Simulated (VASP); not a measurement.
SiC, 2 atoms in the cell. The structure is orthorhombic, space group Imm2 (No. 44). Conventional cell: a = 3.100 Å, b = 3.111 Å, c = 4.400 Å, α = 90.00°, β = 90.00°, γ = 90.00°. Si (site symmetry mm2) has 4 C at 1.90 Å within 2.5 Å. Within 2.5 Å of C (site symmetry mm2) lie 4 Si at 1.90 Å.  This cell differs from its parent crystal: strained cell.

```yaml
Program: VASP 6.6.1
Task: relaxation of the atoms
Functional: r2SCAN
Potentials_or_basis: VASP PAW PBE potentials, release 64 (Si, C)
Cutoff: 580 eV
k_mesh: 10 × 10 × 10
Occupations: gaussian, width 0.02 eV
Spin: no spin polarisation
Dipole_correction: no
Further_INCAR_settings: ALGO = Normal; EDIFF = 1e-07; IBRION = 2; EDIFFG = -0.002; NSW = 60
```

Potentials or basis: VASP PAW PBE potentials, release 64 (Si, C).

Run with:

```sh
$ cat potpaw_PBE.64/Si/POTCAR potpaw_PBE.64/C/POTCAR > POTCAR
$ cp INCAR.step1 INCAR
$ mpirun -np 1 vasp_std > vasp.out
$ cp INCAR.step2 INCAR
$ mpirun -np 1 vasp_std > vasp.out
```

Hardware: 1 thread of Intel Xeon 8259CL (shared host).

Q: Estimate the wall time of this run.

A: Run time: 4.3 min on 1 thread of Intel Xeon 8259CL, with other jobs on the host, peak memory 0.17 GiB. Counts: k points 171, ion steps 3.
